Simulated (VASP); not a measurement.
A run of VASP 6.6.1 is set up as follows.

POSCAR

```
BAs
1.0
    0.0000000000      1.9596994489      1.9596994489
    1.9596994489      0.0000000000      1.9596994489
    1.9596994489      1.9596994489      0.0000000000
B As
1 1
Direct
    0.0000000000      0.0000000000      0.0000000000
    0.2500000000      0.2500000000      0.2500000000
```

Contents of INCAR.step1:

```
  ALGO = Normal
  EDIFF = 1E-5
  ENCUT = 550
  GGA = PE
  GGA_COMPAT = False
  ISMEAR = -1
  LASPH = True
  LCHARG = False
  LREAL = False
  LWAVE = True
  NBANDS = 11
  NELM = 120
  PREC = Accurate
  SIGMA = 0.05
```

File INCAR.step2:

```
  ALGO = Normal
  EDIFF = 1E-6
  ENCUT = 550
  GGA_COMPAT = False
  ISIF = 2
  ISMEAR = -1
  ISTART = 1
  LASPH = True
  LCHARG = False
  LMIXTAU = True
  LREAL = False
  LWAVE = False
  METAGGA = R2SCAN
  NBANDS = 11
  NELM = 120
  PREC = Accurate
  SIGMA = 0.05
```

KPOINTS

```
k-points
0
Gamma
  15 15 15
```

Potentials or basis: VASP PAW PBE potentials, release 64 (B, As).

Command:

```bash
$ cat potpaw_PBE.64/B/POTCAR potpaw_PBE.64/As/POTCAR > POTCAR
$ cp INCAR.step1 INCAR
$ mpirun -np 1 vasp_std > vasp.out
$ cp INCAR.step2 INCAR
$ mpirun -np 1 vasp_std > vasp.out
```

(1) Predict the band gap on the k mesh.

(2) What does it give for the pressure?

Results:

(1) 0.62 eV (least direct gap 4.72 eV).

(2) 276.9 GPa.

Caveat: the cell stands under pressure; semilocal functionals underestimate gaps, and a narrow one can read as zero; the PAW data sets were made with another functional, which shifts forces and pressure a little; an odd mesh through Γ misses points on the zone boundary, where band edges can lie.

The r2SCAN single point behind this (2 atoms in its input) took 80 s (wall time) on one MPI rank of Intel Xeon 8481C. The host was shared with other jobs, which can slow a run.
